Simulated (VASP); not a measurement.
SiRh12, 13 atoms in the cell. The cell holds a slab with vacuum, 13 atoms: a = 5.417 Å, b = 5.417 Å, c = 19.174 Å, α = 90.00°, β = 90.00°, γ = 90.00°. 

* Program: VASP 6.6.1
* Task: single point
* Functional: PBE
* Potentials or basis: VASP PAW PBE potentials, release 64 (Rh_pv, Si)
* Cutoff: 520 eV
* k mesh: 5 × 5 × 1
* Occupations: gaussian, width 0.1 eV
* Spin: no spin polarisation
* Dipole correction: yes
* Further INCAR settings: ALGO = Normal; EDIFF = 1e-06; NBANDS = 104

Potentials or basis: VASP PAW PBE potentials, release 64 (Rh_pv, Si).

Run with:

```sh
$ cat potpaw_PBE.64/Rh_pv/POTCAR potpaw_PBE.64/Si/POTCAR > POTCAR
$ mpirun -np 1 vasp_std > vasp.out
```

Hardware: 1 thread of Intel(R) Xeon(R) Platinum 8259CL CPU @ 2.50GHz (Skylake/Cascade Lake), on a shared host.

**Question.** How long does it take, and how much memory?

**Answer.** Wall time 21 min on 1 thread of Intel(R) Xeon(R) Platinum 8259CL CPU @ 2.50GHz (Skylake/Cascade Lake) (shared host), peak memory 0.71 GiB. Counts: scf iterations 32, k points 9.
